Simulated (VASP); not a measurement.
A run of VASP 6.6.1 is set up as follows.

The input INCAR:

```
SYSTEM = Ti
PREC = Accurate
ENCUT = 500
EDIFF = 1E-6
ISMEAR = -1
SIGMA = 0.1
LREAL = .False.
LASPH = .True.
NELM = 120
ALGO = Normal
ISIF = 2
LWAVE = .False.
LCHARG = .False.
GGA = PE
NBANDS = 12
GGA_COMPAT = .False.
```

The input KPOINTS:

```
regular mesh
0
Gamma
  16 16 16
  0 0 0
```

File POSCAR:

```
Ti
1.0
   -1.6298365613      1.6298365613      1.6298365613
    1.6298365613     -1.6298365613      1.6298365613
    1.6298365613      1.6298365613     -1.6298365613
Ti
1
Direct
    0.0000000000      0.0000000000      0.0000000000
```

Potentials or basis: VASP PAW PBE potentials, release 64 (Ti_sv).

Command:

```sh
$ cat potpaw_PBE.64/Ti_sv/POTCAR > POTCAR
$ mpirun -np 1 vasp_std > vasp.out
```

Predict the pressure.

-0.3 GPa.

What does it give for the band gap on the k mesh?

Zero (bands 6 and 7 overlap by 1.62 eV).

Cost: the PBE single point behind this took 13 s (wall time) on one MPI rank of Intel Xeon Platinum 8488C (Sapphire Rapids). The host was shared with other jobs.
